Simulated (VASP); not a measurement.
Crystal: CoSn2.

```
CELL_PARAMETERS angstrom
-3.18250 3.18250 2.72850
3.18250 -3.18250 2.72850
3.18250 3.18250 -2.72850
ATOMIC_POSITIONS crystal
Co 0.25000 0.25000 0.00000
Co 0.75000 0.75000 0.00000
Sn 0.65800 0.15800 0.81600
Sn 0.15800 0.34200 0.50000
Sn 0.34200 0.84200 0.18400
Sn 0.84200 0.65800 0.50000
```

- Program: VASP 6.6.1
- Task: relaxation of cell and atoms
- Functional: PBEsol
- Potentials or basis: VASP PAW PBE potentials, release 64 (Co, Sn_d)
- Cutoff: 600 eV
- k mesh: 8 × 8 × 8
- Occupations: gaussian, width 0.1 eV
- Spin: no spin polarisation

At the start: pressure -4.1 GPa; volume 18.42 Å³/atom.

**Question.** How do energy, volume and symmetry change on relaxing?

**Answer.** Over 9 steps the energy falls by 30.7 meV/atom and the volume is 17.75 Å³/atom (-3.7 %); space group I4/mcm (No. 140, to 0.1 Å) before and after.

Step by step:
```csv
step,energy change (eV),largest force (eV/Å),pressure (GPa),volume (Å³)
1,0.0000,0.8770,-4.11,110.54
2,-0.1238,0.3547,3.89,103.15
3,-0.1366,0.4870,1.86,104.80
4,-0.1811,0.0910,0.50,106.10
5,-0.1827,0.0211,-0.13,106.55
6,-0.1829,0.0053,0.00,106.46
7,-0.1841,0.0030,-0.08,106.49
8,-0.1842,0.0035,-0.08,106.50
9,-0.1842,0.0065,-0.06,106.49
```

Final structure:
```cif
data_structure
_symmetry_space_group_name_H-M 'P 1'
_symmetry_Int_Tables_number 1
_cell_length_a 5.1973
_cell_length_b 5.1973
_cell_length_c 5.1973
_cell_angle_alpha 105.655
_cell_angle_beta 105.655
_cell_angle_gamma 117.407
_cell_volume 106.49
loop_
_atom_site_label
_atom_site_type_symbol
_atom_site_fract_x
_atom_site_fract_y
_atom_site_fract_z
_atom_site_occupancy
Co1 Co 0.25000 0.25000 0.00000 1
Co2 Co 0.75000 0.75000 0.00000 1
Sn1 Sn 0.66634 0.16634 0.83268 1
Sn2 Sn 0.16634 0.33366 0.50000 1
Sn3 Sn 0.33366 0.83366 0.16732 1
Sn4 Sn 0.83366 0.66634 0.50000 1
```

Caveat: the PAW data sets were made with another functional, which shifts forces and pressure a little; the run has no spin polarisation.

The PBEsol cell relaxation behind this (6 atoms in its input) needed 34 min (wall time) on one MPI rank of Intel Xeon 6975P-C (Granite Rapids). Launch command: `mpirun -np 1 vasp_std > vasp.out`. The host was shared with other jobs, which can slow a run.
